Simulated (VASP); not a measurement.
Here is a VASP 6.6.1 calculation.

Contents of INCAR:

```
SYSTEM = AlN
ALGO     = Normal         ! electronic algorithm
EDIFF    = 1E-6           ! SCF threshold, eV
ENCUT    = 600            ! plane-wave cutoff, eV
GGA      = PE             ! functional
GGA_COMPAT= .False.      
ISIF     = 2              ! what is computed and relaxed
ISMEAR   = 0              ! smearing method
LASPH    = .True.         ! aspherical terms in the spheres
LCHARG   = .False.        ! write CHGCAR
LREAL    = .False.        ! projectors in reciprocal space
LWAVE    = .False.        ! write WAVECAR
NBANDS   = 16             ! bands
NELM     = 120            ! most SCF steps
PREC     = Accurate       ! precision mode
SIGMA    = 0.01           ! smearing width, eV
```

File KPOINTS:

```
k-points
0
Gamma
  7 7 4
  0 0 0
```

POSCAR

```
AlN
1.0
    3.1302025078      0.0000000000      0.0000000000
   -1.5651012539      2.7108348908      0.0000000000
    0.0000000000      0.0000000000      5.0179451136
Al N
2 2
Direct
    0.3333333333      0.6666666667     -0.0007756804
    0.6666666667      0.3333333333      0.4992243196
    0.3333333333      0.6666666667      0.3807756804
    0.6666666667      0.3333333333      0.8807756804
```

Potentials or basis: VASP PAW PBE potentials, release 64 (Al, N).

The run is started by

```console
$ cat potpaw_PBE.64/Al/POTCAR potpaw_PBE.64/N/POTCAR > POTCAR
$ mpirun -np 1 vasp_std > vasp.out
```

**Question.** What does it give for the band gap on the k mesh?

**Answer.** 4.04 eV.

**Question.** Estimate the pressure.

**Answer.** -0.4 GPa.

**Measured values to compare with.**

“Self-assembly of well-separated AlN nanowires directly on sputtered metallic TiN films”, 2019, arxiv:1910.07391 quotes, for a bulk crystal of AlN at 10 K: band gap 6.034 eV (an exciton energy, a little under the gap).

Measured gap of AlN: 6.034 eV (an exciton energy, a little under the gap; 10 K; quoted in “Self-assembly of well-separated AlN nanowires directly on sputtered metallic TiN films”, 2019, arxiv:1910.07391). This calculation gives 4.04 eV (-1.99 eV). 2 values of this kind are on record (6.034 to 6.0343 eV); this one was drawn at random. The value is that of PBE, without temperature or zero-point motion. Semilocal functionals fall short of measured gaps as a rule.

Run time: the PBE single point behind this (4 atoms in its input) needed 21 s of wall time on one MPI rank of Intel Xeon 8481C. The host was shared with other jobs.
